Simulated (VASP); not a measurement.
A run of VASP 6.6.1 is set up as follows.

Contents of INCAR:

```
SYSTEM = GaWO4
PREC = Accurate
ENCUT = 600
EDIFF = 1E-6
ISMEAR = 0
SIGMA = 0.15
LREAL = .FALSE.
LASPH = .TRUE.
NELM = 120
ALGO = Normal
ISIF = 2
LWAVE = .FALSE.
LCHARG = .FALSE.
GGA = PE
NBANDS = 34
GGA_COMPAT = .FALSE.
```

The input KPOINTS:

```
regular mesh
0
G
  3 3 3
  0 0 0
```

The input POSCAR:

```
GaWO4
1.0
    0.0000000000      3.1139490137      3.1139490137
    3.1139490137      0.0000000000      3.1139490137
    3.1139490137      3.1139490137      0.0000000000
Ga W O
1 1 4
Direct
    0.2500000000      0.2500000000      0.2500000000
    0.0000000000      0.0000000000      0.0000000000
    0.6262744408      0.1211766777      0.6262744408
    0.6262744408      0.6262744408      0.1211766777
    0.6262744408      0.6262744408      0.6262744408
    0.1211766777      0.6262744408      0.6262744408
```

Potentials or basis: VASP PAW PBE potentials, release 64 (Ga_d, W_sv, O).

The run is started by

```console
$ cat potpaw_PBE.64/Ga_d/POTCAR potpaw_PBE.64/W_sv/POTCAR potpaw_PBE.64/O/POTCAR > POTCAR
$ mpirun -np 1 vasp_std > vasp.out
```

Question: Estimate the pressure.

Answer: 0.1 GPa.

Question: Estimate the band gap on the k mesh.

Answer: Zero (an odd number of electrons rules out a gap without spin polarisation).

Caveat: the k points lie up to 0.58 Å⁻¹ apart, too coarse for converged energies and pressures of a metal; spin-orbit coupling is left out, which moves the levels of the heavy elements; an odd number of electrons without spin polarisation forces a metal; a magnetic or distorted state may lie lower.

Timing: the PBE single point behind this (6 atoms in its input) took 22 s on one MPI rank of Intel Xeon 8481C. The host was shared with other jobs.
